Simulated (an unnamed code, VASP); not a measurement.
**One calculation of CdF2, two programs**

Contents of INCAR:

```
PREC     = Accurate       # precision mode
ENCUT    = 700            # plane-wave cutoff, eV
EDIFF    = 1E-6           # SCF threshold, eV
ISMEAR   = 0              # smearing method
SIGMA    = 0.05           # smearing width, eV
LREAL    = False          # projectors in reciprocal space
LASPH    = True           # aspherical terms in the spheres
NELM     = 120            # most SCF steps
ALGO     = Normal         # electronic algorithm
ISIF     = 2              # what is computed and relaxed
LWAVE    = False          # write WAVECAR
LCHARG   = False          # write CHGCAR
GGA      = PE             # functional
NBANDS   = 24             # bands
GGA_COMPAT= False
```

The input KPOINTS:

```
regular mesh
0
Gamma
  8 8 8
```

POSCAR

```
CdF2
1.0
   -0.3014297579      2.7402705265      2.7038249285
    2.7402705265     -0.3014297579      2.7038249285
    2.4388407686      2.4388407686      0.0000000000
Cd F
1 2
Direct
    0.0000000000      0.0000000000      0.0000000000
    0.2500000000      0.2500000000      0.2500000000
    0.7500000000      0.7500000000      0.7500000000
```

Input for the unnamed code:

```yaml
crystal:
  lattice:
    - [-0.3014297579, 2.7402705265, 2.7038249285]
    - [2.7402705265, -0.3014297579, 2.7038249285]
    - [2.4388407686, 2.4388407686, 0.0]
  atoms:
    - { symbol: Cd, position: [0.0, 0.0, 0.0] }
    - { symbol: F, position: [0.25, 0.25, 0.25] }
    - { symbol: F, position: [0.75, 0.75, 0.75] }
basis:
  ecutwfc: 520.0
kpoints:
  mp_grid: { grid: [8, 8, 8] }
hamiltonian:
  xc: pbe
  pseudopotentials: { kind: paw }
scf:
  occupations: { method: gaussian, width: 0.05 }
output:
  forces: true
  stress: true
  eigenvalues: true
```

Change from the starting cell: engineering shear strain xy -0.2200, normal strain along z -0.0133.

Alike in both runs: task single point; functional PBE; k mesh 8 × 8 × 8; occupations gaussian, width 0.05 eV; no spin polarisation.

|  | VASP | unnamed code |
| --- | --- | --- |
| version | VASP 6.6.1 | unnamed code |
| potentials or method | VASP PAW PBE potentials, release 64 (Cd_sv_GW, F) | scalar-relativistic, plane waves, PAW |
| plane-wave cutoff (eV) | 700 | 520 |
| valence electrons in the cell | 34 | 34 |

The unnamed code gave:

```
gap on the k mesh at the Fermi level (eV)                     : 2.91
least direct gap on the mesh (eV)                             : 3.17
pressure (GPa)                                                : 7.2
traceless stress, the component that is largest in VASP (GPa) : 6.67
rms of the force components (eV/Å)                            : 0.261
```

Q: What did VASP give for the same quantities?

A: gap on the k mesh at the Fermi level (eV): 2.89; least direct gap on the mesh (eV): 3.16; pressure (GPa): 6.9; traceless stress, the component that is largest in VASP (GPa): 6.86; rms of the force components (eV/Å): 0.267.

Atom by atom the forces differ by 0.006 eV/Å (rms over components). The functional is the same, so the differences come from potentials, cutoffs and numerics.

Time and hardware:

|  | unnamed code | VASP |
| --- | --- | --- |
| wall time | 9.6 s | not given |
| run on | 1 thread | 1 core |
| processor | Arm Neoverse N1 | AMD EPYC 9R45 (Zen 5) |
| launch command | `dft run input.yaml --threads 1 --pin off --max-ram 2048MiB --backend cpu --events-out ev --progress --plain --runs-dir out` | `mpirun -np 1 vasp_std > vasp.out` |

Each run was timed once on a shared host, so it is rough. A run may also have computed things that aren't shown. The unnamed code was a development build.
